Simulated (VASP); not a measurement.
A run of VASP 6.6.1 is set up as follows.

File INCAR:

```
SYSTEM = P
PREC = Accurate
ENCUT = 600
EDIFF = 1E-6
ISMEAR = 0
SIGMA = 0.1
LREAL = .False.
LASPH = .True.
NELM = 100
ALGO = Normal
ISIF = 4
LWAVE = .False.
LCHARG = .False.
GGA = PE
IVDW = 12
IBRION = 2
NSW = 50
EDIFFG = -0.01
```

File KPOINTS:

```
Automatic mesh
0
Gamma
  18 18 18
  0 0 0
```

The input POSCAR:

```
P
1.0
    2.4544734329      0.0000000000      0.0000000000
    0.0000000000      2.4544734329      0.0000000000
    0.0000000000      0.0000000000      2.4545839015
P
1
Direct
    0.0000000000      0.0000000000      0.0000000000
```

Potentials or basis: VASP PAW PBE potentials, release 64 (P).

Run with:

```bash
$ cat potpaw_PBE.64/P/POTCAR > POTCAR
$ mpirun -np 1 vasp_std > vasp.out
```

(1) Predict the band gap on the k mesh.

(2) Predict the dispersion energy per atom.

## Answers

(1) zero (an odd number of electrons rules out a gap without spin polarisation).

(2) -0.478 eV.

Caveat: an odd number of electrons without spin polarisation forces a metal; a magnetic or distorted state may lie lower.

Timing: the PBE+D3(BJ) cell relaxation behind this needed 14 s on one MPI rank of Intel Xeon 6975P-C (Granite Rapids). The host was shared with other jobs, which can slow a run.
